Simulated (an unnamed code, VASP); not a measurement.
# Two plane-wave programs on Na

```
CELL_PARAMETERS angstrom
0.00000 -3.66490 0.00000
-3.66490 0.00000 0.00000
0.00000 0.00000 -5.13694
ATOMIC_POSITIONS crystal
Na 0.50000 0.50000 0.50000
Na 0.00000 0.00000 0.00000
```

Change from the starting cell: mode 4 frozen in at +0.000 Å, equal normal strain along x, y and z -0.0167.

Alike in both runs: task single point; functional PBEsol; k mesh 12 × 12 × 10; occupations gaussian, width 0.15 eV; no spin polarisation.

```csv
,VASP,unnamed code
version,VASP 6.6.1,unnamed code
potentials or method,"VASP PAW PBE potentials, release 64 (Na_pv)","scalar-relativistic, plane waves, PAW"
plane-wave cutoff (eV),520,520
valence electrons in the cell,14,18
```

```csv
,VASP,unnamed code,unnamed code less VASP
gap on the k mesh at the Fermi level (eV),none,none,-
pressure (GPa),0.4,0.5,+0.07
```

VASP's potentials were made for PBE, not for PBEsol. A gap of «none» marks a metal or a gap that the smearing closes. VASP's potentials hold 14 valence electrons a cell and the unnamed code's 18, so a difference there can come from the potentials and not from the codes.

Cost of the runs:

- unnamed code: 8.3 s of wall time on 1 thread of an Arm Neoverse V1, started by `dft run input.yaml --threads 1 --pin off --max-ram 2048MiB --backend cpu --events-out ev --progress --plain --runs-dir out`.

Each run was timed once on a shared host, so it is rough. A time includes anything else that the run computed. The unnamed code was a development build.
